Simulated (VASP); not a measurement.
# Zr2Cl (Cmcm) in VASP: single point with PBE

Aim: the single point of Zr2Cl with PBE.

Everything below comes from runs of VASP 6.6.1. Logs are shortened: lines on timing, memory, paths and dates and some standing lists are left out, and cuts for length are marked.

## 1. The cell of the first run

Symmetry: Cmcm, No. 63, orthorhombic system. The conventional cell has a = 5.553 Å, b = 8.043 Å, c = 5.596 Å, α = 90.00°, β = 90.00°, γ = 90.00°. Within 3.7 Å of Zr (site symmetry m2m) lie 5 Cl at 2.79 to 3.04 Å and 8 Zr at 3.26 to 3.44 Å. Zr (site symmetry 2/m) has 6 Cl at 2.63 to 3.59 Å and 8 Zr at 2.80 to 3.33 Å within 3.6 Å. Within 3.6 Å of Cl (site symmetry m2m) lie 11 Zr at 2.63 to 3.59 Å.

The cell was generated, and may not be a known phase.

## 2. Single point, PBE

INCAR reads:

```
PREC     = Accurate       # precision mode
ENCUT    = 500            # plane-wave cutoff, eV
EDIFF    = 1E-6           # SCF threshold, eV
ISMEAR   = 0              # smearing method
SIGMA    = 0.2            # smearing width, eV
LREAL    = F              # projectors in reciprocal space
LASPH    = T              # aspherical terms in the spheres
NELM     = 120            # most SCF steps
ALGO     = Normal         # electronic algorithm
ISIF     = 2              # what is computed and relaxed
LWAVE    = F              # write WAVECAR
LCHARG   = F              # write CHGCAR
GGA      = PE             # functional
NBANDS   = 40             # bands
GGA_COMPAT= F
```

KPOINTS reads:

```
Automatic mesh
0
Gamma
  4 4 3
```

POSCAR reads:

```
Zr2Cl
1.0
    2.7764175398     -4.0214110084      0.0000000000
    2.7764175398      4.0214110084      0.0000000000
    0.0000000000      0.0000000000      5.5958716887
Zr Cl
4 2
Direct
    0.8760289624      0.1239710376      0.2500000000
    0.1239710376      0.8760289624      0.7500000000
    0.5000000000      0.5000000000      0.0000000000
    0.5000000000      0.5000000000      0.5000000000
    0.2234387998      0.7765612002      0.2500000000
    0.7765612002      0.2234387998      0.7500000000
```

Potentials or basis: VASP PAW PBE potentials, release 64 (Zr_sv, Cl).

Command:

```
$ cat potpaw_PBE.64/Zr_sv/POTCAR potpaw_PBE.64/Cl/POTCAR > POTCAR
$ mpirun -np 1 vasp_std > vasp.out
```

OUTCAR:

```text
PREC = Accurate
   ENCUT = 500
   EDIFF = 1E-6
   ISMEAR = 0
   LREAL = F
   LASPH = T
   NELM = 120
   ISIF = 2
   GGA = PE

 ion  position               nearest neighbor table
   1  0.876  0.124  0.250-   5 2.79   6 2.91   6 2.91   5 3.04   5 3.04   4 3.26   3 3.26   4 3.26
                             3 3.26   3 3.33   4 3.33   2 3.44   2 3.44
   2  0.124  0.876  0.750-   6 2.79   5 2.91   5 2.91   6 3.04   6 3.04   3 3.26   4 3.26   3 3.26
                             4 3.26   3 3.33   4 3.33   1 3.44   1 3.44
   3  0.500  0.500  0.000-   5 2.63   6 2.63   4 2.80   4 2.80   2 3.26   1 3.26   2 3.26   1 3.26
                             1 3.33   2 3.33
   4  0.500  0.500  0.500-   5 2.63   6 2.63   3 2.80   3 2.80   2 3.26   1 3.26   2 3.26   1 3.26
                             1 3.33   2 3.33
   5  0.223  0.777  0.250-   3 2.63   4 2.63   1 2.79   2 2.91   2 2.91   1 3.04   1 3.04
   6  0.777  0.223  0.750-   3 2.63   4 2.63   2 2.79   1 2.91   1 2.91   2 3.04   2 3.04

  LATTYP: Found a base centered orthorhombic cell.
 ALAT       =     5.5528350796
 B/A-ratio  =     1.4484172322
 C/A-ratio  =     1.0077503849

  Lattice vectors:

 A1 = (   2.7764175398,  -4.0214110084,   0.0000000000)
 A2 = (   2.7764175398,   4.0214110084,   0.0000000000)
 A3 = (   0.0000000000,   0.0000000000,   5.5958716887)

Analysis of symmetry for initial positions (statically):
=====================================================================
 Subroutine PRICEL returns:
 Original cell was already a primitive cell.

 Routine SETGRP: Setting up the symmetry group for a
 base centered orthorhombic supercell.

 Subroutine GETGRP returns: Found  8 space group operations
 (whereof  4 operations were pure point group operations)
 out of a pool of  8 trial point group operations.

The static configuration has the point symmetry C_2h.
 The point group associated with its full space group is D_2h.

Analysis of symmetry for dynamics (positions and initial velocities):
=====================================================================
 Subroutine PRICEL returns:
 Original cell was already a primitive cell.

 Routine SETGRP: Setting up the symmetry group for a
 base centered orthorhombic supercell.

 Subroutine GETGRP returns: Found  8 space group operations
 (whereof  4 operations were pure point group operations)
 out of a pool of  8 trial point group operations.

The dynamic configuration has the point symmetry C_2h.
 The point group associated with its full space group is D_2h.

 Subroutine INISYM returns: Found  8 space group operations
 (whereof  4 operations are pure point group operations),
 and found     1 'primitive' translations
[... 96 lines left out ...]
   IBRION =     -1    ionic relax: 0-MD 1-quasi-New 2-CG
   NFREE  =      0    steps in history (QN), initial steepest desc. (CG)
   ISIF   =      2    stress and relaxation
   ISYM   =      2    0-nonsym 1-usesym 2-fastsym
   POTIM  = 0.5000    time-step for ionic-motion
   TEBEG  =    0.0;   TEEND  =   0.0 temperature during run
   PSTRESS=    0.0 pullay stress
   NELECT =      62.0000    total number of electrons
   NUPDOWN=      -1.0000    fix difference up-down
   EMIN   =  10.00;   EMAX   =-10.00  energy-range for DOS
   EFERMI =   0.00;   METHOD = LEGACY
   ISMEAR =     0;   SIGMA  =   0.20  broadening in eV -4-tet -1-fermi 0-gaus
   EFERMI_NEDOS =   21; number of points for ismear=-14 and -15
   IALGO  =     38    algorithm
   IMIX   =      4    mixing-type and parameters
     AMIX     =   0.40;   BMIX     =  1.00
     AMIX_MAG =   1.60;   BMIX_MAG =  1.00
  volume/ion in A,a.u.               =      20.83       140.54
  Fermi-wavevector in a.u.,A,eV,Ry     =   1.296040  2.449160 22.853973  1.679720
  Thomas-Fermi vector in A             =   2.427522
   LORBIT       =      0    0 simple, 1 ext, 2 COOP (PROOUT), +10 PAW based schemes
   GGA     = PE    functional components
   LHFCALC =     F    Hartree Fock is set to
   AEXX    =    0.0000 exact exchange contribution
   IVDW    =     0    specifies the selected vdW correction
   LEPSILON=     F    determine dielectric tensor
   LRPA    =     F    only Hartree local field effects (RPA)
 non-spin polarized calculation
 Gauss-broadening in eV      SIGMA  =   0.20
  energy-cutoff  :      500.00
  volume of cell :      124.96
 maximum number of plane-waves:      3192
   NGX = 17   NGY = 17   NGZ = 21

 number of electron      62.0000001 magnetization

 Free energy of the ion-electron system (eV)
  ---------------------------------------------------
  ext. energy  EPLUGINS =         0.00000000
  ---------------------------------------------------
  free energy    TOTEN  =       -37.61789783 eV

  energy without entropy =      -37.47438241  energy(sigma->0) =      -37.54614012

 E-fermi :   9.1791     XC(G=0): -10.9727

 val. band max:        9.1699186990   @ k =   0.2500  -0.0000   0.3333
 cond. band min:       9.1988224879   @ k =   0.5000  -0.0000   0.3333
 fundamental gap:      0.0289037889
 Fermi energy:         9.1790752266

 k-point     1 :       0.0000    0.0000    0.0000
  band No.  band energies     occupation
      1     -40.0719      2.00000
      2     -40.0469      2.00000
      3     -39.3567      2.00000
      4     -39.1477      2.00000
      5     -18.2501      2.00000
      6     -18.2204      2.00000
[... 591 lines left out ...]
     39      11.3249      0.00000
     40      11.4442      0.00000

------------------------ aborting loop because EDIFF is reached ----------------------------------------

  FORCE on cell =-STRESS in cart. coord.  units (eV):
  Direction    XX          YY          ZZ          XY          YZ          ZX
  --------------------------------------------------------------------------------------
  -------------------------------------------------------------------------------------
  Total        0.3191095     -0.1959442     -0.3111343      0.0000000      0.0000000      0.0000000
  in kB        4.0915643     -2.5123613     -3.9893073      0.0000000      0.0000000      0.0000000
  external PRESSURE =      -0.8033681 kB  Pullay stress =       0.0000000 kB

 VOLUME and BASIS-vectors are now :
 -----------------------------------------------------------------------------
  energy-cutoff  :      500.00
  volume of cell :      124.96
      direct lattice vectors                 reciprocal lattice vectors
     2.776417540 -4.021411008  0.000000000     0.180088187 -0.124334468  0.000000000
     2.776417540  4.021411008  0.000000000     0.180088187  0.124334468  0.000000000
     0.000000000  0.000000000  5.595871689     0.000000000  0.000000000  0.178703168

 POSITION                                       TOTAL-FORCE (eV/Angst)
 -----------------------------------------------------------------------------------
      2.77642     -3.02433      1.39897         0.000000      0.036436      0.000000
      2.77642      3.02433      4.19690         0.000000     -0.036436     -0.000000
      2.77642      0.00000      0.00000        -0.000000      0.000000     -0.000000
      2.77642      0.00000      2.79794        -0.000000      0.000000     -0.000000
      2.77642      2.22433      1.39897         0.000000     -0.014785     -0.000000
      2.77642     -2.22433      4.19690         0.000000      0.014785     -0.000000
 -----------------------------------------------------------------------------------
    total drift:                                0.000000      0.000000      0.000000

  FREE ENERGIE OF THE ION-ELECTRON SYSTEM (eV)
  ---------------------------------------------------
  free  energy   TOTEN  =       -37.6178978316 eV

  energy  without entropy=      -37.4743824092  energy(sigma->0) =      -37.54614012
```

OSZICAR:

```text
N       E                     dE             d eps       ncg     rms          rms(c)
DAV:   1     0.604368147260E+03    0.60437E+03   -0.31959E+04  1120   0.148E+03
DAV:   2     0.173085924709E+02   -0.58706E+03   -0.56829E+03  1256   0.431E+02
DAV:   3    -0.354462393987E+02   -0.52755E+02   -0.51141E+02  1792   0.985E+01
DAV:   4    -0.391609674430E+02   -0.37147E+01   -0.36726E+01  1672   0.243E+01
DAV:   5    -0.393317239632E+02   -0.17076E+00   -0.17054E+00  1568   0.441E+00    0.246E+01
DAV:   6    -0.381249782388E+02    0.12067E+01   -0.10767E+01  1592   0.129E+01    0.130E+01
DAV:   7    -0.378943437859E+02    0.23063E+00   -0.55410E+00  1536   0.818E+00    0.724E+00
DAV:   8    -0.376086117447E+02    0.28573E+00   -0.14418E+00  1432   0.581E+00    0.160E+00
DAV:   9    -0.376175652407E+02   -0.89535E-02   -0.81697E-02  1560   0.143E+00    0.650E-01
DAV:  10    -0.376180739919E+02   -0.50875E-03   -0.74255E-03  1528   0.493E-01    0.169E-01
DAV:  11    -0.376178844383E+02    0.18955E-03   -0.74948E-04  1480   0.156E-01    0.795E-02
DAV:  12    -0.376178954949E+02   -0.11057E-04   -0.55567E-05  1552   0.432E-02    0.250E-02
DAV:  13    -0.376178984544E+02   -0.29595E-05   -0.54048E-06  1384   0.149E-02    0.745E-03
DAV:  14    -0.376178978316E+02    0.62283E-06   -0.10414E-06   928   0.520E-03
   1 F= -.37617898E+02 E0= -.37546140E+02  d E =-.143515E+00
```

Wall time 88 s (1 thread of Intel Xeon 8481C, shared host); peak memory 0.24 GiB.

What came out:

* Free energy: -37.6179 eV
* Pressure: -0.1 GPa
* Largest force: 0.036 eV/Å
* Band gap on the k mesh: zero (bands 31 and 32 overlap by 0.35 eV)

Forces on the atoms (eV/Å):
```
Zr   0.000  0.036  0.000
Zr   0.000 -0.036  0.000
Zr   0.000  0.000  0.000
Zr   0.000  0.000  0.000
Cl   0.000 -0.015  0.000
Cl   0.000  0.015  0.000
```

Levels at points of the mesh, in eV from the Fermi level:
| k point | band 29 | band 30 | band 31 | band 32 | band 33 | band 34 |
| --- | --- | --- | --- | --- | --- | --- |
| (0.00, 0.00, 0.00) | -1.31 | -1.22 | 0.09 | 0.25 | 0.38 | 0.99 |
| (0.50, 0.00, 0.00) | -0.72 | -0.62 | 0.10 | 0.30 | 0.55 | 1.06 |
| (0.50, 0.50, 0.00) | -0.91 | -0.64 | 0.18 | 0.40 | 0.53 | 0.80 |

Caveat: the k points lie up to 0.37 Å⁻¹ apart.

The gap in the log of VASP goes by the Fermi energy; the results here count the filled bands.